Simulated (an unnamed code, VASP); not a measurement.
**NiO in VASP and in the unnamed code**

Contents of POSCAR:

```
NiO
1.0
    0.0000000000      2.0621708800      2.0621708800
    2.0621708800      0.0000000000      2.0621708800
    2.0621708800      2.0621708800      0.0000000000
Ni O
1 1
Direct
    0.0000000000      0.0000000000      0.0000000000
    0.7500000000      0.7500000000      0.7500000000
```

INCAR.step1

```
ALGO     = Normal         # electronic algorithm
EDIFF    = 1E-5           # SCF threshold, eV
ENCUT    = 520            # plane-wave cutoff, eV
GGA      = PE             # functional
ISIF     = 2              # what is computed and relaxed
ISMEAR   = -1             # smearing method
ISPIN    = 2              # spin polarisation
KPAR     = 2            
LASPH    = True           # aspherical terms in the spheres
LCHARG   = False          # write CHGCAR
LMAXMIX  = 4              # l up to which the mixer works
LORBIT   = 11             # projections on sites
LREAL    = False          # projectors in reciprocal space
LWAVE    = True           # write WAVECAR
MAGMOM   = 1 0            # initial moments
NBANDS   = 19             # bands
NELM     = 150            # most SCF steps
PREC     = Accurate       # precision mode
SIGMA    = 0.05           # smearing width, eV
```

File INCAR.step2:

```
AEXX     = 0.25           # exact-exchange fraction
ALGO     = Normal         # electronic algorithm
EDIFF    = 1E-6           # SCF threshold, eV
ENCUT    = 520            # plane-wave cutoff, eV
ISIF     = 2              # what is computed and relaxed
ISMEAR   = -1             # smearing method
ISPIN    = 2              # spin polarisation
ISTART   = 1            
KPAR     = 2            
LASPH    = True           # aspherical terms in the spheres
LCHARG   = False          # write CHGCAR
LHFCALC  = True           # exact exchange
LMAXMIX  = 4              # l up to which the mixer works
LMIXTAU  = True         
LORBIT   = 11             # projections on sites
LREAL    = False          # projectors in reciprocal space
LWAVE    = False          # write WAVECAR
MAGMOM   = 1 0            # initial moments
METAGGA  = R2SCAN         # meta-GGA
NBANDS   = 19             # bands
NELM     = 150            # most SCF steps
PREC     = Accurate       # precision mode
PRECFOCK = Normal       
SIGMA    = 0.05           # smearing width, eV
```

Contents of KPOINTS:

```
k-points
0
Gamma
  6 6 6
```

Contents of input:

```
crystal:
  lattice:
    - [0.0, 2.06217088, 2.06217088]
    - [2.06217088, 0.0, 2.06217088]
    - [2.06217088, 2.06217088, 0.0]
  atoms:
    - { symbol: Ni, position: [0.0, 0.0, 0.0], spin: 1.0 }
    - { symbol: O, position: [0.75, 0.75, 0.75] }
hamiltonian:
  xc: r2scan0
  pseudopotentials: { kind: paw }
magnetization:
  spin_polarized: true
kpoints:
  mp_grid: { grid: [6, 6, 6] }
scf:
  occupations: { method: fermi_dirac, width: 0.05 }
output:
  forces: true
  stress: true
  eigenvalues: true
  write_density: true
  write_potential: true
  elf: true
  volumetric_format: npy
```

Alike in both runs: task single point; functional r2SCAN0; k mesh 6 × 6 × 6; occupations fermi-dirac, width 0.05 eV; collinear spin.

|  | VASP | unnamed code |
| --- | --- | --- |
| version | VASP 6.6.1 | unnamed code |
| potentials or method | VASP PAW PBE potentials, release 64 (Ni, O) | unnamed-code PAW |
| plane-wave cutoff (eV) | 520 | 500 |
| valence electrons in the cell | 16 | 24 |

VASP gave:

| Quantity | Value |
| --- | --- |
| gap on the k mesh at the Fermi level (eV) | none |
| net moment per atom (μB) | 1.00 |
| size of the moment on the site where the two differ most (μB) | 0.35 |

Q: Estimate the unnamed code's values.

A: gap on the k mesh at the Fermi level (eV): none; net moment per atom (μB): 1.00; size of the moment on the site where the two differ most (μB): 0.34.

VASP's potentials were made for PBE, not for r2SCAN0. Site moments also hang on the region over which each program counts them. A gap of «none» marks a metal or a gap that the smearing closes. VASP's potentials hold 16 valence electrons a cell and the unnamed code's 24, so a difference there can come from the potentials and not from the codes.

The k mesh is coarse, so the values compare programs but aren't converged. Noted on the unnamed code's run: the magnetic or orbital state may not be the lowest.

How long it took:

- unnamed code: 23 s of wall time on 1 NVIDIA H100 GPU, with 2 threads of an AMD EPYC 7R13 (Zen 3).

Each time is that of a single run on a shared host, so it is rough. A time includes anything else that the run computed. The unnamed code was a development build.
